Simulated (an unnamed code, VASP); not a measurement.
# Two plane-wave programs on W

```
W
1.0
     0.00000    2.29826    1.60281
     2.29826    0.00000    1.60281
     2.29826    2.29826    0.00000
W
1
Direct
  0.00000 0.00000 0.00000
```

Alike in both runs: task single point; functional LDA; k mesh 22 × 22 × 22; occupations gaussian, width 0.15 eV; no spin polarisation.

```csv
,VASP,unnamed code
version,VASP 6.6.1,unnamed code
potentials or method,"VASP PAW LDA potentials, release 64 (W_sv)","scalar-relativistic, plane waves, PAW"
plane-wave cutoff (eV),520,420
valence electrons in the cell,14,14
```

The unnamed code gave:

```
gap on the k mesh at the Fermi level (eV)                     : none
pressure (GPa)                                                : -25.8
traceless stress, the component that is largest in VASP (GPa) : 2.43
```

Question: What did VASP give for the same quantities?

Answer: gap on the k mesh at the Fermi level (eV): none; pressure (GPa): -24.6; traceless stress, the component that is largest in VASP (GPa): 2.43.

The unnamed code warns that its potentials were made for another functional, while VASP's fit it. LDA's correlation is that of Perdew and Zunger in VASP and of Perdew and Wang (1992) in the unnamed code. A gap of «none» marks a metal or a gap that the smearing closes.

Neither program's run includes spin-orbit coupling.

How long it took:

- unnamed code: 3 s of wall time on 1 thread of an AMD EPYC 9R45 (Zen 5), started by `dft run input.yaml --threads 1 --pin off --max-ram 2048MiB --backend cpu --events-out ev --progress --plain --runs-dir out`.

Each time is that of a single run on a shared host, so it is rough. A run may also have computed things that aren't shown. The unnamed code was a development build. These times show the scale of the cost.
